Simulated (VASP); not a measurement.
A run of VASP 6.6.1 is set up as follows.

File POSCAR:

```
CrTeSe
1.0
    3.3672466135      0.0000000000      0.0000000000
   -1.6836233067      2.9161211081      0.0000000000
    0.0000000000      0.0000000000     30.2706176368
Cr Se Te
1 1 1
Direct
    0.0000000000      0.0000000000      0.3010974553
    0.3333333333      0.6666666667      0.3488485154
    0.6666666667      0.3333333333      0.2420080793
```

File INCAR.step1:

```
PREC = Accurate ; ENCUT = 440
ISMEAR = -1 ; SIGMA = 0.02
LREAL = F ; LASPH = T
NELM = 120 ; LDIPOL = T
IDIPOL = 3 ; DIPOL = 0.5 0.5 0.297
NBANDS = 19 ; GGA = PE
ALGO = Normal ; EDIFF = 1E-5
LWAVE = T ; LCHARG = F
GGA_COMPAT = F ; NELMDL = -8
```

Contents of INCAR.step2:

```
PREC = Accurate ; ENCUT = 440
EDIFF = 1E-6 ; ISMEAR = -1
SIGMA = 0.02 ; LREAL = F
LASPH = T ; NELM = 120
ALGO = Normal ; ISIF = 2
LWAVE = F ; LCHARG = T
LDIPOL = T ; IDIPOL = 3
DIPOL = 0.5 0.5 0.297 ; METAGGA = R2SCAN
LMIXTAU = T ; LELF = T
LVHAR = T ; LVACPOTAV = T
NBANDS = 19 ; ISTART = 1
GGA_COMPAT = F
```

File KPOINTS:

```
regular mesh
0
Gamma
  6 6 1
```

Potentials or basis: VASP PAW PBE potentials, release 64 (Cr_pv, Se, Te).

Run with:

```bash
$ cat potpaw_PBE.64/Cr_pv/POTCAR potpaw_PBE.64/Se/POTCAR potpaw_PBE.64/Te/POTCAR > POTCAR
$ cp INCAR.step1 INCAR
$ mpirun -np 1 vasp_std > vasp.out
$ cp INCAR.step2 INCAR
$ mpirun -np 1 vasp_std > vasp.out
```

Q: What does it give for the largest force?

A: 0.045 eV/Å.

Q: Predict the band gap on the k mesh.

A: 0.11 eV (least direct gap 0.13 eV).

Forces in eV/Å, atoms in the order of the input:
```
Cr   0.000  0.000  0.024
Se   0.000  0.000  0.021
Te   0.000  0.000 -0.045
```

Caveat: the PAW data sets were made with another functional, which shifts forces and pressure a little; spin-orbit coupling is left out, which moves the levels of the heavy elements. Spin polarisation is off, so any magnetic state and its effect on volume and gap are missing.

Run time: the r2SCAN single point behind this (3 atoms in its input) needed 2.2 min of wall time on one MPI rank of Intel Xeon Platinum 8375C (Ice Lake). The host was shared with other jobs.
